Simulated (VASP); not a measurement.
Write the native input for VASP 6.6.1 that does the following.

```
Task                      : relaxation of the atoms
Functional                : PBE
Dispersion                : D3(BJ)
Potentials or basis       : VASP PAW PBE potentials, release 64 (In_d, As)
Cutoff                    : 450 eV
k mesh                    : 6 × 6 × 1
Occupations               : gaussian, width 0.05 eV
Spin                      : no spin polarisation
Dipole correction         : yes
Atoms held fixed (from 0) : [2, 0, 1, 3]
Further INCAR settings    : ALGO = Normal; EDIFF = 1e-07; NELMDL = -8; IBRION = 2; EDIFFG = -0.003; NSW = 40
```

The structure of InAs lies in POSCAR:

```
InAs
1.0
    4.3353547912      0.0000000000      0.0000000000
   -2.1676773956      3.7545273836      0.0000000000
    0.0000000000      0.0000000000     18.8390652132
In As
2 2
Selective dynamics
Direct
    0.3333333333      0.6666666667      0.2803410408  F F T
    0.2222222222      1.4444444444      0.4632788627  F F T
    0.6666666667      0.3333333333      0.2388653550  F F F
    0.5555555556      1.1111111111      0.4197547365  F F T
```

This cell differs from its parent crystal: layers slid over each other.

The input as run:

INCAR

```
SYSTEM = InAs
PREC = Accurate
ENCUT = 450
EDIFF = 1E-7
ISMEAR = 0
SIGMA = 0.05
LREAL = .FALSE.
LASPH = .TRUE.
NELM = 120
ALGO = Normal
ISIF = 2
LWAVE = .FALSE.
LCHARG = .FALSE.
LDIPOL = .TRUE.
IDIPOL = 3
DIPOL = 0.5 0.5 0.351
GGA = PE
IVDW = 12
IBRION = 2
NSW = 40
EDIFFG = -0.003
GGA_COMPAT = .FALSE.
NELMIN = 4
NELMDL = -8
```

KPOINTS

```
Automatic mesh
0
G
  6 6 1
  0 0 0
```

Potentials or basis: VASP PAW PBE potentials, release 64 (In_d, As).

Run with:

```sh
$ cat potpaw_PBE.64/In_d/POTCAR potpaw_PBE.64/As/POTCAR > POTCAR
$ mpirun -np 1 vasp_std > vasp.out
```

Results of the run:

```json
{
  "Energy gained by relaxing": "12.3 meV/atom",
  "Ionic steps": "19",
  "Band gap on the k mesh": "0.36 eV (least direct gap 0.56 eV)",
  "Dispersion energy per atom": "-0.222 eV"
}
```

Caveat: the cell differs from its parent crystal (layers slid over each other); spin-orbit coupling is left out, which moves the levels of the heavy elements.

It took 46 min on 1 thread of Intel Xeon 8259CL, with other jobs on the host, peak memory 0.4 GiB.
